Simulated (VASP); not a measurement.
Wanted: the native input for a VASP 6.6.1 run.

| Property | Result |
| --- | --- |
| Task | electric field gradients |
| Functional | PBE |
| Potentials or basis | VASP PAW PBE potentials, release 64 (Ag) |
| Cutoff | 400 eV |
| k mesh | 16 × 16 × 16 |
| Occupations | fermi-dirac, width 0.08 eV |
| Spin | no spin polarisation |
| Dipole correction | no |
| Further INCAR settings | ALGO = Normal; EDIFF = 1e-08; NBANDS = 12 |

The structure of Ag lies in POSCAR:

```
Ag
1.0
    0.0155578941      2.0743858838      2.0743858838
    2.0743858838      0.0155578941      2.0743858838
    2.0899437779      2.0899437779      0.0000000000
Ag
1
Direct
    0.0000000000      0.0000000000      0.0000000000
```

This cell differs from its parent crystal: xy shear strain of +1.5 %.

One way to write it, as run:

INCAR

```
SYSTEM = Ag
PREC = Accurate ; ENCUT = 400
EDIFF = 1E-8 ; ISMEAR = -1
SIGMA = 0.08 ; LREAL = .FALSE.
LASPH = .TRUE. ; NELM = 120
ALGO = Normal ; ISIF = 2
LWAVE = .FALSE. ; LCHARG = .FALSE.
GGA = PE ; LEFG = .TRUE.
NBANDS = 12 ; GGA_COMPAT = .FALSE.
```

KPOINTS

```
regular mesh
0
G
  16 16 16
  0 0 0
```

Potentials or basis: VASP PAW PBE potentials, release 64 (Ag).

Run with:

```sh
$ cat potpaw_PBE.64/Ag/POTCAR > POTCAR
$ mpirun -np 1 vasp_std > vasp.out
```

Results of the run:

```json
{"Pressure": "-0.5 GPa", "Band gap on the k mesh": "zero (an odd number of electrons rules out a gap without spin polarisation)", "Largest electric field gradient by atom": "Ag +2.2 V/Å²"}
```

Caveat: the cell differs from its parent crystal (xy shear strain of +1.5 %); without QUAD_EFG the Cq values of the log hold for a quadrupole moment of 1 mb, not for the nuclei.

Run time: 100 s on 1 thread of Intel Xeon 8481C, with other jobs on the host, peak memory 0.2 GiB.
